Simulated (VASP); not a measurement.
Crystal: Pd.

```
Pd
1.0
     0.00000    1.94650    1.94650
     1.94650    0.00000    1.94650
     1.94650    1.94650    0.00000
Pd
1
Cartesian
  0.0000 0.0000 0.0000
```

| Quantity | Value |
| --- | --- |
| Program | VASP 6.6.1 |
| Task | relaxation of cell and atoms |
| Functional | PBE |
| Potentials or basis | VASP PAW PBE potentials, release 64 (Pd) |
| Cutoff | 500 eV |
| k mesh | 18 × 18 × 18 |
| Occupations | gaussian, width 0.1 eV |
| Spin | no spin polarisation |

At the start: pressure 6.7 GPa; volume 14.75 Å³/atom.

**Question.** Where does the relaxation end?

**Answer.** Over 17 steps the energy falls by 11.0 meV/atom and the volume is 15.30 Å³/atom (+3.7 %); space group Fm-3m (No. 225, to 0.1 Å) before and after.

Step by step:
```csv
step,energy change (eV),largest force (eV/Å),pressure (GPa),volume (Å³)
1,0.0000,0.0000,6.75,14.75
2,0.0096,0.0000,-7.59,16.12
3,-0.0110,0.0000,-0.07,15.30
4,-0.0110,0.0000,0.06,15.29
5,-0.0110,0.0000,0.06,15.29
6,-0.0110,0.0000,0.05,15.29
7,-0.0110,0.0000,0.05,15.29
8,-0.0110,0.0000,0.05,15.29
9,-0.0110,0.0000,0.05,15.29
10,-0.0110,0.0000,0.05,15.29
11,-0.0110,0.0000,0.05,15.29
12,-0.0110,0.0000,0.05,15.29
13,-0.0110,0.0000,0.05,15.29
14,-0.0110,0.0000,0.05,15.29
15,-0.0110,0.0000,0.04,15.29
16,-0.0110,0.0000,0.02,15.29
17,-0.0110,0.0000,0.00,15.30
```

Final structure:
```
Pd
1.0
     0.00000    1.97027    1.97027
     1.97027    0.00000    1.97027
     1.97027    1.97027    0.00000
Pd
1
Direct
  0.00000 0.00000 0.00000
```

Time and hardware: the PBE cell relaxation behind this needed 2 min (wall time) on one MPI rank of Intel Xeon 8481C. The command was `mpirun -np 1 vasp_std > vasp.out`. The host was shared, so the time is rough.
